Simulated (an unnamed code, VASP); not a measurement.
## Ca: VASP beside the unnamed code

The input INCAR:

```
PREC = Accurate
ENCUT = 520
EDIFF = 1E-6
ISMEAR = 0
SIGMA = 0.1
LREAL = F
LASPH = T
NELM = 100
ALGO = Fast
ISIF = 2
LWAVE = F
LCHARG = T
GGA = CA
LELF = T
LVHAR = T
NBANDS = 11
```

Contents of KPOINTS:

```
regular mesh
0
Gamma
  14 14 14
```

File POSCAR:

```
Ca
1.0
    0.0000000000      2.5862097832      2.5862097832
    2.5862097832      0.0000000000      2.5862097832
    2.5862097832      2.5862097832      0.0000000000
Ca
1
Direct
    0.0000000000      0.0000000000      0.0000000000
```

Input for the unnamed code:

```yaml
crystal:
  lattice:
    - [0.0, 2.5862097832, 2.5862097832]
    - [2.5862097832, 0.0, 2.5862097832]
    - [2.5862097832, 2.5862097832, 0.0]
  atoms:
    - { symbol: Ca, position: [0.0, 0.0, 0.0] }
basis:
  ecutwfc: 420
kpoints:
  mp_grid: { grid: [14, 14, 14] }
hamiltonian:
  xc: lda
  pseudopotentials: { kind: paw, paw: { folder: soft_1 } }
scf:
  occupations: { method: gaussian, width: 0.1 }
output:
  forces: true
  stress: true
  eigenvalues: true
```

Alike in both runs: task single point; functional LDA; k mesh 14 × 14 × 14; occupations gaussian, width 0.1 eV; no spin polarisation.

|  | VASP | unnamed code |
| --- | --- | --- |
| version | VASP 6.6.1 | unnamed code |
| potentials or method | VASP PAW LDA potentials, release 64 (Ca_sv), cutoff 520 eV | scalar-relativistic, plane waves, PAW |
| valence electrons in the cell | 10 | 10 |

```csv
,VASP,unnamed code,unnamed code less VASP
gap on the k mesh at the Fermi level (eV),none,none,-
pressure (GPa),2.1,2.1,-0.01
```

LDA's correlation is that of Perdew and Zunger in VASP and of Perdew and Wang (1992) in the unnamed code. A gap of «none» marks a metal or a gap that the smearing closes.

Time and hardware:

- unnamed code: 0.58 s of wall time on 4 threads of an Arm Neoverse V2, started by `dft run input.yaml --threads 4 --pin off --max-ram 10240MiB --backend cpu --events-out ev --progress --plain --runs-dir out`.

Each time is that of a single run on a shared host, so it is rough. A run may also have computed things that aren't shown. The unnamed code was a development build. These times show the scale of the cost.
